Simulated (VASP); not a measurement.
# Hf2ZrC3 (P-3m1) in VASP: notebook

Runs on Hf2ZrC3. Level: PBE. Tasks: single point.

Program: VASP 6.6.1. These are calculated values, not measurements. Logs are shortened: lines on timing, memory, paths and dates and some standing lists are left out, and cuts for length are marked.

### 1 The cell of the first run

The structure is trigonal, space group P-3m1 (No. 164). The conventional cell has a = 3.305 Å, b = 3.305 Å, c = 8.077 Å, α = 90.00°, β = 90.00°, γ = 120.00°. Within 3.1 Å of Zr (site symmetry -3m) lie 6 C at 2.35 Å. Hf (site symmetry 3m) has 6 C at 2.33 Å within 3.1 Å. Within 3.1 Å of C (site symmetry 3m) lie 3 Hf at 2.33 Å and 3 Zr at 2.35 Å. Within 3.1 Å of C (site symmetry -3m) lie 6 Hf at 2.33 Å.

### 2 Single point, PBE

INCAR

```
ALGO = Normal
EDIFF = 1E-6
ENCUT = 520
GGA = PE
ISIF = 2
ISMEAR = 0
LASPH = T
LCHARG = T
LELF = T
LREAL = F
LVHAR = T
LWAVE = F
NBANDS = 31
NELM = 60
PREC = Accurate
SIGMA = 0.2
```

KPOINTS

```
k-points
0
Gamma
  6 6 2
```

POSCAR

```
Hf2ZrC3
1.0
    3.3049820648      0.0000000000      0.0000000000
   -1.6524910324      2.8621984271      0.0000000000
    0.0000000000      0.0000000000      8.0765206756
Zr Hf C
1 2 3
Direct
    0.0000000000      0.0000000000      0.0000000000
    0.6666666667      0.3333333333      0.6656380600
    0.3333333333      0.6666666667      0.3343619400
    0.3333333333      0.6666666667      0.8305013421
    0.6666666667      0.3333333333      0.1694986579
    0.0000000000      0.0000000000      0.5000000000
```

Potentials or basis: VASP PAW PBE potentials, release 64 (Zr_sv, Hf_pv, C).

The run is started by

```
$ cat potpaw_PBE.64/Zr_sv/POTCAR potpaw_PBE.64/Hf_pv/POTCAR potpaw_PBE.64/C/POTCAR > POTCAR
$ mpirun -np 1 vasp_std > vasp.out
```

OUTCAR:

```text
EDIFF = 1E-6
   ENCUT = 520
   GGA = PE
   ISIF = 2
   ISMEAR = 0
   LASPH = T
   LREAL = F
   NELM = 60
   PREC = Accurate

 ion  position               nearest neighbor table
   1  0.000  0.000  0.000-   4 2.35   5 2.35   4 2.35   5 2.35   5 2.35   4 2.35   2 3.31   3 3.31
                             3 3.31   2 3.31   3 3.31   2 3.31
   2  0.667  0.333  0.666-   4 2.33   4 2.33   4 2.33   6 2.33   6 2.33   6 2.33   3 3.29   3 3.29
                             3 3.29   1 3.31   1 3.31   1 3.31
   3  0.333  0.667  0.334-   5 2.33   5 2.33   5 2.33   6 2.33   6 2.33   6 2.33   2 3.29   2 3.29
                             2 3.29   1 3.31   1 3.31   1 3.31
   4  0.333  0.667  0.831-   2 2.33   2 2.33   2 2.33   1 2.35   1 2.35   1 2.35
   5  0.667  0.333  0.169-   3 2.33   3 2.33   3 2.33   1 2.35   1 2.35   1 2.35
   6  0.000  0.000  0.500-   2 2.33   3 2.33   3 2.33   2 2.33   2 2.33   3 2.33

  LATTYP: Found a hexagonal cell.
 ALAT       =     3.3049820648
 C/A-ratio  =     2.4437411512

  Lattice vectors:

 A1 = (   3.3049820648,   0.0000000000,   0.0000000000)
 A2 = (  -1.6524910324,   2.8621984271,   0.0000000000)
 A3 = (   0.0000000000,   0.0000000000,   8.0765206756)

Analysis of symmetry for initial positions (statically):
=====================================================================
 Subroutine PRICEL returns:
 Original cell was already a primitive cell.

 Routine SETGRP: Setting up the symmetry group for a
 hexagonal supercell.

 Subroutine GETGRP returns: Found 12 space group operations
 (whereof 12 operations were pure point group operations)
 out of a pool of 24 trial point group operations.

The static configuration has the point symmetry D_3d.

Analysis of symmetry for dynamics (positions and initial velocities):
=====================================================================
 Subroutine PRICEL returns:
 Original cell was already a primitive cell.

 Routine SETGRP: Setting up the symmetry group for a
 hexagonal supercell.

 Subroutine GETGRP returns: Found 12 space group operations
 (whereof 12 operations were pure point group operations)
 out of a pool of 24 trial point group operations.

The dynamic configuration has the point symmetry D_3d.

 Subroutine INISYM returns: Found 12 space group operations
 (whereof 12 operations are pure point group operations),
 and found     1 'primitive' translations

[... 93 lines left out ...]
   EDIFFG = 0.1E-04   stopping-criterion for IOM
   NSW    =      0    number of steps for IOM
   IBRION =     -1    ionic relax: 0-MD 1-quasi-New 2-CG
   NFREE  =      0    steps in history (QN), initial steepest desc. (CG)
   ISIF   =      2    stress and relaxation
   ISYM   =      2    0-nonsym 1-usesym 2-fastsym
   POTIM  = 0.5000    time-step for ionic-motion
   TEBEG  =    0.0;   TEEND  =   0.0 temperature during run
   PSTRESS=    0.0 pullay stress
   NELECT =      44.0000    total number of electrons
   NUPDOWN=      -1.0000    fix difference up-down
   EMIN   =  10.00;   EMAX   =-10.00  energy-range for DOS
   EFERMI =   0.00;   METHOD = LEGACY
   ISMEAR =     0;   SIGMA  =   0.20  broadening in eV -4-tet -1-fermi 0-gaus
   EFERMI_NEDOS =   21; number of points for ismear=-14 and -15
   IALGO  =     38    algorithm
   IMIX   =      4    mixing-type and parameters
     AMIX     =   0.40;   BMIX     =  1.00
     AMIX_MAG =   1.60;   BMIX_MAG =  1.00
  volume/ion in A,a.u.               =      12.73        85.93
  Fermi-wavevector in a.u.,A,eV,Ry     =   1.362055  2.573911 25.241447  1.855194
  Thomas-Fermi vector in A             =   2.488578
   LORBIT       =      0    0 simple, 1 ext, 2 COOP (PROOUT), +10 PAW based schemes
   GGA     = PE    functional components
   LHFCALC =     F    Hartree Fock is set to
   AEXX    =    0.0000 exact exchange contribution
   IVDW    =     0    specifies the selected vdW correction
   LEPSILON=     F    determine dielectric tensor
   LRPA    =     F    only Hartree local field effects (RPA)
 non-spin polarized calculation
 Gauss-broadening in eV      SIGMA  =   0.20
  energy-cutoff  :      520.00
  volume of cell :       76.40
 maximum number of plane-waves:      2080
 NGX is ok and might be reduce to    28
   NGX = 13   NGY = 13   NGZ = 31

 number of electron      44.0000003 magnetization

 Free energy of the ion-electron system (eV)
  ---------------------------------------------------
  ext. energy  EPLUGINS =         0.00000000
  ---------------------------------------------------
  free energy    TOTEN  =       -61.54068230 eV

  energy without entropy =      -61.52119253  energy(sigma->0) =      -61.53093742

 E-fermi :   7.1097     XC(G=0): -12.2231

 val. band max:        7.0886879977   @ k =   0.3333   0.0000   0.5000
 cond. band min:       7.1248376247   @ k =   0.5000  -0.0000   0.0000
 fundamental gap:      0.0361496270
 Fermi energy:         7.1097417209

 k-point     1 :       0.0000    0.0000    0.0000
  band No.  band energies     occupation
      1     -40.9082      2.00000
      2     -22.8922      2.00000
      3     -22.5742      2.00000
      4     -22.4468      2.00000
      5     -22.4468      2.00000
      6     -22.4116      2.00000
[... 465 lines left out ...]
     30      13.2388      0.00000
     31      13.3357      0.00000

------------------------ aborting loop because EDIFF is reached ----------------------------------------

  FORCE on cell =-STRESS in cart. coord.  units (eV):
  Direction    XX          YY          ZZ          XY          YZ          ZX
  --------------------------------------------------------------------------------------
  -------------------------------------------------------------------------------------
  Total       -0.1904886     -0.1904886     -0.1965725     -0.0000000      0.0000000      0.0000000
  in kB       -3.9947200     -3.9947200     -4.1223065     -0.0000000      0.0000000      0.0000000
  external PRESSURE =      -4.0372489 kB  Pullay stress =       0.0000000 kB

 VOLUME and BASIS-vectors are now :
 -----------------------------------------------------------------------------
  energy-cutoff  :      520.00
  volume of cell :       76.40
      direct lattice vectors                 reciprocal lattice vectors
     3.304982065  0.000000000  0.000000000     0.302573503  0.174690893  0.000000000
    -1.652491032  2.862198427  0.000000000     0.000000000  0.349381787  0.000000000
     0.000000000  0.000000000  8.076520676     0.000000000  0.000000000  0.123815692

 POSITION                                       TOTAL-FORCE (eV/Angst)
 -----------------------------------------------------------------------------------
      0.00000      0.00000      0.00000        -0.000000      0.000000      0.000000
      1.65249      0.95407      5.37604         0.000000      0.000000     -0.013739
     -0.00000      1.90813      2.70048        -0.000000     -0.000000      0.013739
     -0.00000      1.90813      6.70756         0.000000     -0.000000     -0.028924
      1.65249      0.95407      1.36896         0.000000      0.000000      0.028924
      0.00000      0.00000      4.03826        -0.000000      0.000000      0.000000
 -----------------------------------------------------------------------------------
    total drift:                               -0.000000      0.000000      0.000000

  FREE ENERGIE OF THE ION-ELECTRON SYSTEM (eV)
  ---------------------------------------------------
  free  energy   TOTEN  =       -61.5406822995 eV

  energy  without entropy=      -61.5211925317  energy(sigma->0) =      -61.53093742
```

stdout:

```text
POSCAR found type information on POSCAR ZrHfC
 POSCAR found :  3 types and       6 ions
 scaLAPACK will be used
 LDA part: xc-table for (Slater+PW92), standard interpolation
 POSCAR, INCAR and KPOINTS ok, starting setup
 FFT: planning ... GRIDC
 FFT: planning ... GRID_SOFT
 FFT: planning ... GRID
 WAVECAR not read
 entering main loop
```

Wall time 62 s (1 thread of Intel Xeon 8259CL, shared host); peak memory 0.22 GiB.

Results:

```
Free energy            : -61.5407 eV
Pressure               : -0.4 GPa
Largest force          : 0.029 eV/Å
Band gap on the k mesh : zero (bands 22 and 23 overlap by 1.07 eV)
```

Forces in eV/Å, atoms in the order of the input:
```
Zr   0.000  0.000  0.000
Hf   0.000  0.000 -0.014
Hf   0.000  0.000  0.014
C    0.000  0.000 -0.029
C    0.000  0.000  0.029
C    0.000  0.000  0.000
```

Caveat: the k points lie up to 0.39 Å⁻¹ apart, too coarse for converged energies and pressures of a metal; spin-orbit coupling is left out, which moves the levels of the heavy elements.

[end of part 1 of 2]
